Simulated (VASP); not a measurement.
# HfN (Fm-3m) in VASP: elastic constants with PBEsol

Aim: the elastic constants of HfN with PBEsol.

Everything below comes from runs of VASP 6.6.1. Logs are shortened: lines on timing, memory, paths and dates and some standing lists are left out, and cuts for length are marked.

### 1 The cell of the first run

It takes space group Fm-3m (No. 225, cubic). Conventional cell: a = 4.503 Å, b = 4.503 Å, c = 4.503 Å, α = 90.00°, β = 90.00°, γ = 90.00°. Within 3.0 Å of Hf (site symmetry m-3m) lie 6 N at 2.25 Å. N (site symmetry m-3m) has 6 Hf at 2.25 Å within 3.0 Å.

### 2 Elastic constants, PBEsol

INCAR

```
SYSTEM = HfN
ALGO     = Normal         ! electronic algorithm
EDIFF    = 1E-8           ! SCF threshold, eV
ENCUT    = 600            ! plane-wave cutoff, eV
GGA      = PS             ! functional
IBRION   = 6              ! ionic algorithm
ISIF     = 3              ! what is computed and relaxed
ISMEAR   = -1             ! smearing method
LASPH    = .TRUE.         ! aspherical terms in the spheres
LCHARG   = .TRUE.         ! write CHGCAR
LREAL    = .FALSE.        ! projectors in reciprocal space
LWAVE    = .FALSE.        ! write WAVECAR
NELM     = 80             ! most SCF steps
NFREE    = 2            
NSW      = 1              ! ionic steps
POTIM    = 0.015          ! step
PREC     = Accurate       ! precision mode
SIGMA    = 0.15           ! smearing width, eV
```

KPOINTS

```
k-points
0
G
  16 16 16
  0 0 0
```

POSCAR

```
HfN
1.0
    0.0000000000      2.2512552814      2.2512552814
    2.2512552814      0.0000000000      2.2512552814
    2.2512552814      2.2512552814      0.0000000000
Hf N
1 1
Direct
    0.0000000000      0.0000000000      0.0000000000
    0.5000000000      0.5000000000      0.5000000000
```

Potentials or basis: VASP PAW PBE potentials, release 64 (Hf_pv, N).

Command:

```bash
> cat potpaw_PBE.64/Hf_pv/POTCAR potpaw_PBE.64/N/POTCAR > POTCAR
> mpirun -np 1 vasp_std > vasp.out
```

OUTCAR:

```text
SYSTEM = HfN
   EDIFF = 1E-8
   ENCUT = 600
   GGA = PS
   IBRION = 6
   ISIF = 3
   ISMEAR = -1
   LASPH = .TRUE.
   LREAL = .FALSE.
   NELM = 80
   NFREE = 2
   NSW = 1
   POTIM = 0.015
   PREC = Accurate

 ion  position               nearest neighbor table
   1  0.000  0.000  0.000-   2 2.25   2 2.25   2 2.25   2 2.25   2 2.25   2 2.25
   2  0.500  0.500  0.500-   1 2.25   1 2.25   1 2.25   1 2.25   1 2.25   1 2.25

  LATTYP: Found a face centered cubic cell.
 ALAT       =     4.5025105628

  Lattice vectors:

 A1 = (   0.0000000000,   2.2512552814,   2.2512552814)
 A2 = (   2.2512552814,   0.0000000000,   2.2512552814)
 A3 = (   2.2512552814,   2.2512552814,   0.0000000000)

Analysis of symmetry for initial positions (statically):
=====================================================================
 Subroutine PRICEL returns:
 Original cell was already a primitive cell.

 Routine SETGRP: Setting up the symmetry group for a
 face centered cubic supercell.

 Subroutine GETGRP returns: Found 48 space group operations
 (whereof 48 operations were pure point group operations)
 out of a pool of 48 trial point group operations.

The static configuration has the point symmetry O_h .

Analysis of symmetry for dynamics (positions and initial velocities):
=====================================================================
 Subroutine PRICEL returns:
 Original cell was already a primitive cell.

 Routine SETGRP: Setting up the symmetry group for a
 face centered cubic supercell.

 Subroutine GETGRP returns: Found 48 space group operations
 (whereof 48 operations were pure point group operations)
 out of a pool of 48 trial point group operations.

The dynamic configuration has the point symmetry O_h .

 Subroutine INISYM returns: Found 48 space group operations
 (whereof 48 operations are pure point group operations),
 and found     1 'primitive' translations

----------------------------------------------------------------------------------------

                                     Primitive cell

  volume of cell :      22.8194

  direct lattice vectors                    reciprocal lattice vectors
     0.000000000  2.251255281  2.251255281    -0.222098313  0.222098313  0.222098313
     2.251255281  0.000000000  2.251255281     0.222098313 -0.222098313  0.222098313
     2.251255281  2.251255281  0.000000000     0.222098313  0.222098313 -0.222098313

  length of vectors
     3.183755751  3.183755751  3.183755751     0.384685562  0.384685562  0.384685562

  position of ions in fractional coordinates (direct lattice)
     0.000000000  0.000000000  0.000000000
     0.500000000  0.500000000  0.500000000

  ion indices of the primitive-cell ions
   primitive index   ion index
                 1           1
                 2           2

----------------------------------------------------------------------------------------

 KPOINTS: k-points

Automatic generation of k-mesh.
 Grid dimensions read from file:
 generate k-points for:   16   16   16

 Generating k-lattice:

  Cartesian coordinates                     Fractional coordinates (reciprocal lattice)
    -0.013881145  0.013881145  0.013881145     0.062500000  0.000000000  0.000000000
     0.013881145 -0.013881145  0.013881145     0.000000000  0.062500000  0.000000000
[... 110 lines left out ...]

  FORCE on cell =-STRESS in cart. coord.  units (eV):
  Direction    XX          YY          ZZ          XY          YZ          ZX
  --------------------------------------------------------------------------------------
  -------------------------------------------------------------------------------------
  Total       -0.3288889     -0.3288889     -0.3288889     -0.0000000      0.0000000     -0.0000000
  in kB      -23.0916830    -23.0916830    -23.0916830     -0.0000000      0.0000000     -0.0000000
  external PRESSURE =     -23.0916830 kB  Pullay stress =       0.0000000 kB
[... 89 lines left out ...]
  FREE ENERGIE OF THE ION-ELECTRON SYSTEM (eV)
  ---------------------------------------------------
  free  energy   TOTEN  =       -23.0107861285 eV

  energy  without entropy=      -22.9687140275  energy(sigma->0) =      -22.98975008

[... ionic steps 4 to 14 ...]

--------------------------------------- Ionic step       15  -------------------------------------------

 number of electron      15.0000001 magnetization

------------------------ aborting loop because EDIFF is reached ----------------------------------------
[... 67 lines left out ...]
--------------------------------------- Ionic step       17  -------------------------------------------

 number of electron      15.0000002 magnetization

 Free energy of the ion-electron system (eV)
  ---------------------------------------------------
  ext. energy  EPLUGINS =         0.00000000
  ---------------------------------------------------
  free energy    TOTEN  =       -23.01513264 eV

  energy without entropy =      -22.97231427  energy(sigma->0) =      -22.99372345

 E-fermi :   8.2864     XC(G=0): -12.9476

 val. band max:        8.2853378942   @ k =   0.0000   0.3750   0.1250
 cond. band min:       8.2906261573   @ k =   0.0625   0.0625   0.0000
 fundamental gap:      0.0052882632
 Fermi energy:         8.2864480975

 k-point     1 :       0.0000    0.0000    0.0000
  band No.  band energies     occupation
      1     -22.7273      2.00000
      2     -22.7270      2.00000
      3     -22.7270      2.00000
      4      -9.2103      2.00000
      5       5.2901      2.00000
      6       5.2901      2.00000
      7       5.2906      2.00000
      8       7.9142      1.84571
      9       7.9185      1.84157
     10       7.9185      1.84157
     11      10.2007      0.00001
[... 309 lines left out ...]
 k-point    24 :      -0.0625    0.0625    0.0000
  band No.  band energies     occupation
      1     -22.8287      2.00000
      2     -22.7523      2.00000
      3     -22.7290      2.00000
      4      -8.9657      2.00000
      5       4.2533      2.00000
      6       4.6109      2.00000
      7       4.9274      2.00000
      8       8.0618      1.63451
      9       8.1223      1.49850
     10       8.5437      0.30501
     11      10.3945      0.00000

 [... further k-points ...]

------------------------ aborting loop because EDIFF is reached ----------------------------------------

  FORCE on cell =-STRESS in cart. coord.  units (eV):
  Direction    XX          YY          ZZ          XY          YZ          ZX
  --------------------------------------------------------------------------------------
  -------------------------------------------------------------------------------------
  Total       -0.3161182     -0.3289008     -0.3289008     -0.0000000      0.0000000      0.0000000
  in kB      -22.1950384    -23.0925208    -23.0925208     -0.0000000      0.0000000      0.0000000
  external PRESSURE =     -22.7933600 kB  Pullay stress =       0.0000000 kB
[... 17 lines left out ...]
  FREE ENERGIE OF THE ION-ELECTRON SYSTEM (eV)
  ---------------------------------------------------
  free  energy   TOTEN  =       -23.0151326383 eV

  energy  without entropy=      -22.9723142696  energy(sigma->0) =      -22.99372345

 INTERNAL STRAIN TENSORS FROM STRAINED CELLS
 ============================================

 INTERNAL STRAIN TENSOR FOR ION    1 for displacements in x,y,z  (eV/Angst):
          X           Y           Z          XY          YZ          ZX
  --------------------------------------------------------------------------------
  x     0.00000    -0.00000    -0.00000     0.00000    -0.00000    -0.00000
  y     0.00000    -0.00000     0.00000     0.00000    -0.00000     0.00000
  z     0.00000     0.00000     0.00000     0.00000     0.00000     0.00000

 INTERNAL STRAIN TENSORS FROM DISPLACED ATOMS
 ============================================

 INTERNAL STRAIN TENSOR FOR ION    1 for displacements in x,y,z  (eV/Angst):
          X           Y           Z          XY          YZ          ZX
  --------------------------------------------------------------------------------
  x     0.00000     0.00000     0.00000     0.00000     0.00000     0.00000
  y     0.00000     0.00000     0.00000     0.00000     0.00000     0.00000
  z     0.00000     0.00000     0.00000     0.00000     0.00000     0.00000

 INTERNAL STRAIN TENSOR FOR ION    2 for displacements in x,y,z  (eV/Angst):
          X           Y           Z          XY          YZ          ZX
  --------------------------------------------------------------------------------
  x     0.00000     0.00000     0.00000     0.00000     0.00000     0.00000
  y     0.00000     0.00000     0.00000     0.00000     0.00000     0.00000
  z     0.00000     0.00000     0.00000     0.00000     0.00000     0.00000

 Eigenvectors and eigenvalues of the dynamical matrix
 ----------------------------------------------------

   1 f  =   15.042909 THz    94.517382 2PiTHz  501.777418 cm-1    62.212443 meV
             X         Y         Z           dx          dy          dz
      0.000000  0.000000  0.000000     0.000000    0.269717    0.000000
      2.251255  2.251255  2.251255     0.000000   -0.962940    0.000000
[... 21 lines left out ...]
   6 f/i=    0.000327 THz     0.002055 2PiTHz    0.010908 cm-1     0.001352 meV
             X         Y         Z           dx          dy          dz
      0.000000  0.000000  0.000000     0.000000    0.000000    0.962940
      2.251255  2.251255  2.251255     0.000000    0.000000    0.269717

--------------------------------------------------------------------------------------------------------

 ELASTIC MODULI CONTR FROM IONIC RELAXATION (kBar)
 Direction    XX          YY          ZZ          XY          YZ          ZX
 --------------------------------------------------------------------------------
 XX           0.0000      0.0000      0.0000      0.0000      0.0000      0.0000
 YY           0.0000      0.0000      0.0000      0.0000      0.0000      0.0000
 ZZ           0.0000      0.0000      0.0000      0.0000      0.0000      0.0000
 XY           0.0000      0.0000      0.0000      0.0000      0.0000      0.0000
 YZ           0.0000      0.0000      0.0000      0.0000      0.0000      0.0000
 ZX           0.0000      0.0000      0.0000      0.0000      0.0000      0.0000
 --------------------------------------------------------------------------------

 TOTAL ELASTIC MODULI (kBar)
 Direction    XX          YY          ZZ          XY          YZ          ZX
 --------------------------------------------------------------------------------
 XX        6295.0956   1113.7755   1113.7755      0.0000     -0.0000      0.0000
 YY        1113.7755   6295.0956   1113.7755      0.0000     -0.0000      0.0000
 ZZ        1113.7755   1113.7755   6295.0956      0.0000      0.0000      0.0000
 XY           0.0000      0.0000      0.0000   1269.9027     -0.0000      0.0000
 YZ          -0.0000     -0.0000      0.0000     -0.0000   1269.9027      0.0000
 ZX           0.0000      0.0000      0.0000      0.0000      0.0000   1269.9027
 --------------------------------------------------------------------------------
```

Run time: 26 min. Hardware: 1 thread of AMD EPYC 9R45 (Zen 5), shared host; peak memory 0.67 GiB.

Results:

```yaml
Elastic_constants_C11_C12_C44: 627, 109, 127 GPa
Voigt_bulk_modulus: 282 GPa
Highest_phonon_frequency_at_Γ: 502 cm⁻¹
```

Phonon frequencies in cm⁻¹ (negative: imaginary):
```
              q point        frequencies
(0.000, 0.000, 0.000)  0 0 0 502 502 502
```

Elastic tensor in Voigt notation (GPa, in the Cartesian axes of the cell as first typed):
```
627 109 109   0   0   0
109 627 109   0   0   0
109 109 627   0   0   0
  0   0   0 127   0   0
  0   0   0   0 127   0
  0   0   0   0   0 127
```

Clamped-ion elastic tensor (GPa):
```
627 109 109   0   0   0
109 627 109   0   0   0
109 109 627   0   0   0
  0   0   0 127   0   0
  0   0   0   0 127   0
  0   0   0   0   0 127
```

Note on the elastic constants: the cell is under a tension of 2.3 GPa (a pressure of −2.3 GPa), the mean of the first three numbers on the first "in kB" line of OUTCAR. By convention, VASP's IBRION = 6 tables give the curvature of the energy in logarithmic strain, while the moduli and stability follow from the slopes of stress against strain. In a stressed cell the two differ by the pressure in the nine constants of the upper-left block (C11, C12, …, C33). So 2.3 GPa was taken from those nine, and the others, such as C44, are unchanged. That makes C11 627 GPa in place of 630, and the Voigt bulk modulus 282 GPa in place of 284. The table in the OUTCAR excerpt is as VASP printed it.

Caveat: the cell is under stress, which shifts elastic constants; the PAW data sets were made with another functional, which shifts forces and pressure a little; spin-orbit coupling is left out, which moves the levels of the heavy elements.
